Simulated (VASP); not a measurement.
# TePt2 (Pmma) in VASP: single point with PBE

Aim: the single point of TePt2 with PBE.

Program: VASP 6.6.1. These are calculated values, not measurements. Logs are shortened: lines on timing, memory, paths and dates and some standing lists are left out, and cuts for length are marked.

**1. The cell of the first run**

It takes space group Pmma (No. 51, orthorhombic). Conventional cell: a = 3.969 Å, b = 3.990 Å, c = 9.076 Å, α = 90.00°, β = 90.00°, γ = 90.00°. Te (site symmetry mm2) has 4 Pt at 2.61 to 2.67 Å within 3.4 Å. Pt (site symmetry mm2) has 2 Te at 2.67 Å and 8 Pt at 2.82 to 2.92 Å within 3.5 Å. Within 3.4 Å of Pt (site symmetry mm2) lie 2 Te at 2.61 Å and 8 Pt at 2.82 to 2.98 Å.

**2. Single point, PBE**

INCAR reads:

```
SYSTEM = TePt2
PREC     = Accurate       ! precision mode
ENCUT    = 500            ! plane-wave cutoff, eV
EDIFF    = 1E-6           ! SCF threshold, eV
ISMEAR   = 0              ! smearing method
SIGMA    = 0.1            ! smearing width, eV
LREAL    = .FALSE.        ! projectors in reciprocal space
LASPH    = .TRUE.         ! aspherical terms in the spheres
NELM     = 120            ! most SCF steps
ALGO     = Normal         ! electronic algorithm
ISIF     = 2              ! what is computed and relaxed
LWAVE    = .FALSE.        ! write WAVECAR
LCHARG   = .FALSE.        ! write CHGCAR
GGA      = PE             ! functional
NBANDS   = 35             ! bands
GGA_COMPAT= .FALSE.
```

KPOINTS reads:

```
Automatic mesh
0
G
  4 4 2
  0 0 0
```

POSCAR reads:

```
TePt2
1.0
    3.9686003584      0.0000000000      0.0000000000
    0.0000000000      3.9904124123      0.0000000000
    0.0000000000      0.0000000000      9.0758606487
Te Pt
2 4
Direct
    0.2500000000      0.0000000000      0.6909506427
    0.7500000000      0.0000000000      0.3090493573
    0.7500000000      0.0000000000      0.8885183818
    0.2500000000      0.5000000000      0.8771726535
    0.2500000000      0.0000000000      0.1114816182
    0.7500000000      0.5000000000      0.1228273465
```

Potentials or basis: VASP PAW PBE potentials, release 64 (Te, Pt).

The run is started by

```sh
cat potpaw_PBE.64/Te/POTCAR potpaw_PBE.64/Pt/POTCAR > POTCAR
mpirun -np 1 vasp_std > vasp.out
```

OUTCAR:

```text
SYSTEM = TePt2
   PREC = Accurate
   ENCUT = 500
   EDIFF = 1E-6
   ISMEAR = 0
   LREAL = .FALSE.
   LASPH = .TRUE.
   NELM = 120
   ISIF = 2
   GGA = PE

 ion  position               nearest neighbor table
   1  0.250  0.000  0.691-   4 2.61   4 2.61   3 2.67   3 2.67
   2  0.750  0.000  0.309-   6 2.61   6 2.61   5 2.67   5 2.67
   3  0.750  0.000  0.889-   1 2.67   1 2.67   4 2.82   4 2.82   4 2.82   4 2.82   5 2.83   5 2.83
                             6 2.92   6 2.92
   4  0.250  0.500  0.877-   1 2.61   1 2.61   3 2.82   3 2.82   3 2.82   3 2.82   5 2.92   5 2.92
                             6 2.98   6 2.98
   5  0.250  0.000  0.111-   2 2.67   2 2.67   6 2.82   6 2.82   6 2.82   6 2.82   3 2.83   3 2.83
                             4 2.92   4 2.92
   6  0.750  0.500  0.123-   2 2.61   2 2.61   5 2.82   5 2.82   5 2.82   5 2.82   3 2.92   3 2.92
                             4 2.98   4 2.98

  LATTYP: Found a simple orthorhombic cell.
 ALAT       =     3.9686003584
 B/A-ratio  =     1.0054961578
 C/A-ratio  =     2.2869172577

  Lattice vectors:

 A1 = (   3.9686003584,   0.0000000000,   0.0000000000)
 A2 = (   0.0000000000,   3.9904124123,   0.0000000000)
 A3 = (   0.0000000000,   0.0000000000,   9.0758606487)

Analysis of symmetry for initial positions (statically):
=====================================================================
 Subroutine PRICEL returns:
 Original cell was already a primitive cell.

 Routine SETGRP: Setting up the symmetry group for a
 simple orthorhombic supercell.

 Subroutine GETGRP returns: Found  8 space group operations
 (whereof  4 operations were pure point group operations)
 out of a pool of  8 trial point group operations.

The static configuration has the point symmetry C_2h.
 The point group associated with its full space group is D_2h.

Analysis of symmetry for dynamics (positions and initial velocities):
=====================================================================
 Subroutine PRICEL returns:
 Original cell was already a primitive cell.

 Routine SETGRP: Setting up the symmetry group for a
 simple orthorhombic supercell.

 Subroutine GETGRP returns: Found  8 space group operations
 (whereof  4 operations were pure point group operations)
 out of a pool of  8 trial point group operations.

The dynamic configuration has the point symmetry C_2h.
 The point group associated with its full space group is D_2h.

 Subroutine INISYM returns: Found  8 space group operations
 (whereof  4 operations are pure point group operations),
 and found     1 'primitive' translations

----------------------------------------------------------------------------------------

                                     Primitive cell

  volume of cell :     143.7285

  direct lattice vectors                    reciprocal lattice vectors
     3.968600358  0.000000000  0.000000000     0.251978005  0.000000000  0.000000000
     0.000000000  3.990412412  0.000000000     0.000000000  0.250600664  0.000000000
     0.000000000  0.000000000  9.075860649     0.000000000  0.000000000  0.110182388

  length of vectors
     3.968600358  3.990412412  9.075860649     0.251978005  0.250600664  0.110182388

  position of ions in fractional coordinates (direct lattice)
     0.250000000  0.000000000  0.690950643
     0.750000000  0.000000000  0.309049357
     0.750000000  0.000000000  0.888518382
     0.250000000  0.500000000  0.877172653
     0.250000000  0.000000000  0.111481618
     0.750000000  0.500000000  0.122827347

  ion indices of the primitive-cell ions
   primitive index   ion index
                 1           1
                 2           2
                 3           3
                 4           4
                 5           5
                 6           6

----------------------------------------------------------------------------------------

 KPOINTS: Automatic mesh

Automatic generation of k-mesh.
 Grid dimensions read from file:
 generate k-points for:    4    4    2

 Generating k-lattice:

  Cartesian coordinates                     Fractional coordinates (reciprocal lattice)
     0.062994501  0.000000000  0.000000000     0.250000000  0.000000000  0.000000000
     0.000000000  0.062650166  0.000000000     0.000000000  0.250000000  0.000000000
     0.000000000  0.000000000  0.055091194     0.000000000  0.000000000  0.500000000

  Length of vectors
     0.062994501  0.062650166  0.055091194

  Shift w.r.t. Gamma in fractional coordinates (k-lattice)
     0.000000000  0.000000000  0.000000000

 Subroutine IBZKPT returns following result:
 ===========================================

 Found     18 irreducible k-points:

 Following reciprocal coordinates:
            Coordinates               Weight
  0.000000  0.000000  0.000000      1.000000
  0.250000  0.000000  0.000000      2.000000
  0.500000  0.000000  0.000000      1.000000
  0.000000  0.250000  0.000000      2.000000
  0.250000  0.250000  0.000000      4.000000
  0.500000  0.250000  0.000000      2.000000
[... 10 lines left out ...]
  0.250000  0.500000  0.500000      2.000000
  0.500000  0.500000  0.500000      1.000000
   k-points           NKPTS =     18   k-points in BZ     NKDIM =     18   number of bands    NBANDS=     35
   number of dos      NEDOS =    301   number of ions     NIONS =      6
   total plane-waves  NPLWV =  63000
   dimension x,y,z NGX =    30 NGY =   30 NGZ =   70
   dimension x,y,z NGXF=    60 NGYF=   60 NGZF=  140
   ions per type =               2   4
   NGX,Y,Z   is equivalent  to a cutoff of  12.57, 12.50, 12.82 a.u.
   NGXF,Y,Z  is equivalent  to a cutoff of  25.13, 25.00, 25.64 a.u.
 SYSTEM =  TePt2
   PREC   = accura    normal or accurate (medium, high low for compatibility)
   ISTART =      0    job   : 0-new  1-cont  2-samecut
   ICHARG =      2    charge: 1-file 2-atom 10-const
   ISPIN  =      1    spin polarized calculation?
   LNONCOLLINEAR =      F non collinear calculations
   LSORBIT =      F    spin-orbit coupling
   LASPH  =      T    aspherical Exc in radial PAW
   ENCUT  =  500.0 eV  36.75 Ry    6.06 a.u.   7.24  7.28 16.55*2*pi/ulx,y,z
   NELM   =    120;   NELMIN=  2; NELMDL= -5     # of ELM steps
   EDIFF  = 0.1E-05   stopping-criterion for ELM
   LREAL  =      F    real-space projection
   EDIFFG = 0.1E-04   stopping-criterion for IOM
   NSW    =      0    number of steps for IOM
   IBRION =     -1    ionic relax: 0-MD 1-quasi-New 2-CG
   NFREE  =      0    steps in history (QN), initial steepest desc. (CG)
   ISIF   =      2    stress and relaxation
   ISYM   =      2    0-nonsym 1-usesym 2-fastsym
   POTIM  = 0.5000    time-step for ionic-motion
   TEBEG  =    0.0;   TEEND  =   0.0 temperature during run
   PSTRESS=    0.0 pullay stress
   NELECT =      52.0000    total number of electrons
   NUPDOWN=      -1.0000    fix difference up-down
   EMIN   =  10.00;   EMAX   =-10.00  energy-range for DOS
   EFERMI =   0.00;   METHOD = LEGACY
   ISMEAR =     0;   SIGMA  =   0.10  broadening in eV -4-tet -1-fermi 0-gaus
   EFERMI_NEDOS =   21; number of points for ismear=-14 and -15
   IALGO  =     38    algorithm
   IMIX   =      4    mixing-type and parameters
     AMIX     =   0.40;   BMIX     =  1.00
     AMIX_MAG =   1.60;   BMIX_MAG =  1.00
  volume/ion in A,a.u.               =      23.95       161.65
  Fermi-wavevector in a.u.,A,eV,Ry     =   1.166527  2.204417 18.514621  1.360786
  Thomas-Fermi vector in A             =   2.303039
   LORBIT       =      0    0 simple, 1 ext, 2 COOP (PROOUT), +10 PAW based schemes
   GGA     = PE    functional components
   LHFCALC =     F    Hartree Fock is set to
   AEXX    =    0.0000 exact exchange contribution
   IVDW    =     0    specifies the selected vdW correction
   LEPSILON=     F    determine dielectric tensor
   LRPA    =     F    only Hartree local field effects (RPA)
 non-spin polarized calculation
 Gauss-broadening in eV      SIGMA  =   0.10
  energy-cutoff  :      500.00
  volume of cell :      143.73
 maximum number of plane-waves:      3684
 NGX is ok and might be reduce to    30

 number of electron      52.0000011 magnetization

 Free energy of the ion-electron system (eV)
  ---------------------------------------------------
  ext. energy  EPLUGINS =         0.00000000
  ---------------------------------------------------
  free energy    TOTEN  =       -31.62788136 eV

  energy without entropy =      -31.60710990  energy(sigma->0) =      -31.61749563

 E-fermi :   7.2897     XC(G=0): -10.3121

 val. band max:        7.2557329482   @ k =   0.5000   0.2500   0.0000
 cond. band min:       7.3126096736   @ k =   0.5000   0.2500   0.5000
 fundamental gap:      0.0568767255
 Fermi energy:         7.2896977276

 k-point     1 :       0.0000    0.0000    0.0000
  band No.  band energies     occupation
      1      -5.9047      2.00000
      2      -5.4720      2.00000
      3      -0.6028      2.00000
      4       0.5228      2.00000
      5       1.2544      2.00000
      6       1.4442      2.00000
[... 27 lines left out ...]
     34      12.0253      0.00000
     35      12.2235      0.00000

 k-point     2 :       0.2500    0.0000    0.0000
  band No.  band energies     occupation
      1      -5.5825      2.00000
      2      -5.2909      2.00000
      3      -0.0828      2.00000
      4       1.0135      2.00000
      5       1.6232      2.00000
      6       1.6933      2.00000
[... 27 lines left out ...]
     34      13.3996      0.00000
     35      13.6081      0.00000

 k-point     3 :       0.5000    0.0000    0.0000
  band No.  band energies     occupation
      1      -5.1496      2.00000
      2      -5.1496      2.00000
      3       0.8882      2.00000
      4       0.8882      2.00000
      5       1.6695      2.00000
      6       1.6695      2.00000
[... 27 lines left out ...]
     34      13.0893      0.00000
     35      15.0232      0.00000
[... 495 lines left out ...]
 k-point    17 :       0.2500    0.5000    0.5000
  band No.  band energies     occupation
      1      -5.0062      2.00000
      2      -4.8624      2.00000
      3       0.5506      2.00000
      4       0.7874      2.00000
      5       0.9395      2.00000
      6       1.7227      2.00000
[... 27 lines left out ...]
     34      12.8695      0.00000
     35      13.6240      0.00000

 k-point    18 :       0.5000    0.5000    0.5000
  band No.  band energies     occupation
      1      -4.7082      2.00000
      2      -4.7082      2.00000
      3       0.6839      2.00000
      4       0.6839      2.00000
      5       0.6902      2.00000
      6       0.6902      2.00000
[... 27 lines left out ...]
     34      11.8173      0.00000
     35      12.6930      0.00000

------------------------ aborting loop because EDIFF is reached ----------------------------------------

  FORCE on cell =-STRESS in cart. coord.  units (eV):
  Direction    XX          YY          ZZ          XY          YZ          ZX
  --------------------------------------------------------------------------------------
  -------------------------------------------------------------------------------------
  Total       -0.0981613      0.0055877      0.2761978      0.0000000      0.0000000      0.0000000
  in kB       -1.0942280      0.0622875      3.0788447      0.0000000      0.0000000      0.0000000
  external PRESSURE =       0.6823014 kB  Pullay stress =       0.0000000 kB

 VOLUME and BASIS-vectors are now :
 -----------------------------------------------------------------------------
  energy-cutoff  :      500.00
  volume of cell :      143.73
      direct lattice vectors                 reciprocal lattice vectors
     3.968600358  0.000000000  0.000000000     0.251978005  0.000000000  0.000000000
     0.000000000  3.990412412  0.000000000     0.000000000  0.250600664  0.000000000
     0.000000000  0.000000000  9.075860649     0.000000000  0.000000000  0.110182388

 POSITION                                       TOTAL-FORCE (eV/Angst)
 -----------------------------------------------------------------------------------
      0.99215      0.00000      6.27097        -0.000000     -0.000000      0.012781
      2.97645      0.00000      2.80489        -0.000000     -0.000000     -0.012781
      2.97645      0.00000      8.06407        -0.000000     -0.000000     -0.041573
      0.99215      1.99521      7.96110         0.000000      0.000000      0.027423
      0.99215      0.00000      1.01179         0.000000     -0.000000      0.041573
      2.97645      1.99521      1.11476        -0.000000     -0.000000     -0.027423
 -----------------------------------------------------------------------------------
    total drift:                                0.000000     -0.000000      0.000000

  FREE ENERGIE OF THE ION-ELECTRON SYSTEM (eV)
  ---------------------------------------------------
  free  energy   TOTEN  =       -31.6278813647 eV

  energy  without entropy=      -31.6071098988  energy(sigma->0) =      -31.61749563
```

Run time: 3.6 min. Hardware: 1 thread of Intel Xeon 8481C, shared host; peak memory 0.27 GiB.

Results:

* Free energy: -31.6279 eV
* Pressure: 0.1 GPa
* Largest force: 0.042 eV/Å
* Band gap on the k mesh: zero (bands 26 and 27 overlap by 0.50 eV)

Forces in eV/Å, atoms in the order of the input:
```
Te   0.000  0.000  0.013
Te   0.000  0.000 -0.013
Pt   0.000  0.000 -0.042
Pt   0.000  0.000  0.027
Pt   0.000  0.000  0.042
Pt   0.000  0.000 -0.027
```

Levels at points of the mesh, in eV from the Fermi level:
| k point | band 23 | band 24 | band 25 | band 26 | band 27 | band 28 | band 29 | band 30 |
| --- | --- | --- | --- | --- | --- | --- | --- | --- |
| (0.00, 0.00, 0.00) | -1.20 | -0.86 | -0.42 | 0.14 | 0.17 | 1.37 | 1.47 | 3.79 |
| (0.50, 0.00, 0.00) | -1.86 | -1.86 | -1.09 | -1.09 | 1.25 | 1.25 | 1.84 | 1.84 |
| (0.00, 0.50, 0.00) | -2.00 | -1.83 | -1.56 | -0.37 | 0.19 | 0.36 | 1.67 | 1.93 |
| (0.50, 0.50, 0.00) | -1.39 | -1.39 | -1.18 | -1.18 | 0.46 | 0.46 | 0.99 | 0.99 |
| (0.00, 0.00, 0.50) | -0.86 | -0.28 | -0.23 | 0.14 | 0.17 | 0.99 | 1.00 | 2.73 |
| (0.50, 0.00, 0.50) | -1.86 | -1.86 | -0.74 | -0.74 | 0.75 | 0.75 | 1.27 | 1.27 |
| (0.00, 0.50, 0.50) | -1.93 | -1.70 | -1.56 | -0.62 | 0.76 | 0.86 | 1.20 | 2.20 |
| (0.50, 0.50, 0.50) | -1.46 | -1.46 | -1.23 | -1.23 | 0.14 | 0.14 | 1.06 | 1.06 |

Caveat: the k points lie up to 0.40 Å⁻¹ apart; spin-orbit coupling is left out, which moves the levels of the heavy elements; this functional lacks dispersion, which binds layers or chains, so the pressure and a relaxed spacing across them are unreliable.

The gap in the log of VASP goes by the Fermi energy; the results here count the filled bands.